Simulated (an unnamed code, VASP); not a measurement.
**Two plane-wave programs on Ru**

Contents of INCAR:

```
PREC = Accurate
ENCUT = 520
EDIFF = 1E-6
ISMEAR = -1
SIGMA = 0.05
LREAL = F
LASPH = T
NELM = 150
ALGO = Normal
ISIF = 2
LWAVE = F
LCHARG = F
ISPIN = 2
MAGMOM = 1 1
LORBIT = 11
LMAXMIX = 4
GGA = PE
NBANDS = 25
```

KPOINTS

```
regular mesh
0
Gamma
  16 16 16
```

File POSCAR:

```
Ru
1.0
    0.0000000000      2.6903139182      2.6903139182
    2.6903139182      0.0000000000      2.6903139182
    2.6903139182      2.6903139182      0.0000000000
Ru
2
Direct
    0.1250000000      0.1250000000      0.1250000000
    0.8750000000      0.8750000000      0.8750000000
```

Input for the unnamed code:

```yaml
crystal:
  lattice:
    - [0.0, 2.6903139182, 2.6903139182]
    - [2.6903139182, 0.0, 2.6903139182]
    - [2.6903139182, 2.6903139182, 0.0]
  atoms:
    - { symbol: Ru, position: [0.125, 0.125, 0.125], spin: 1.0 }
    - { symbol: Ru, position: [0.875, 0.875, 0.875], spin: 1.0 }
hamiltonian:
  xc: pbe
  pseudopotentials:
    kind: paw
    paw:
      Ru: "pseudopotentials/Ru.paw"
basis:
  ecutwfc: 420
  fft_grid_basis: typed
kpoints:
  mp_grid: { grid: [16, 16, 16], shift: [0, 0, 0] }
magnetization:
  spin_polarized: true
scf:
  occupations: { method: fermi_dirac, width: 0.05 }
output:
  stress: true
```

Alike in both runs: task single point; functional PBE; k mesh 16 × 16 × 16; occupations fermi-dirac, width 0.05 eV; collinear spin.

|  | VASP | unnamed code |
| --- | --- | --- |
| version | VASP 6.6.1 | unnamed code |
| potentials or method | VASP PAW PBE potentials, release 64 (Ru_pv) | plane waves (420 eV) with PAW, scalar-relativistic |
| plane-wave cutoff (eV) | 520 | 420 |
| valence electrons in the cell | 28 | 32 |

The unnamed code gave:

| Quantity | Value |
| --- | --- |
| pressure (GPa) | 7.4 |
| net moment per atom (μB) | 0.00 |

What did VASP give for the same quantities?

Pressure (GPa): 7.7; net moment per atom (μB): 0.00.

VASP's potentials hold 28 valence electrons a cell and the unnamed code's 32, so a difference there can come from the potentials and not from the codes. The unnamed code's warnings: seeded moment not kept.
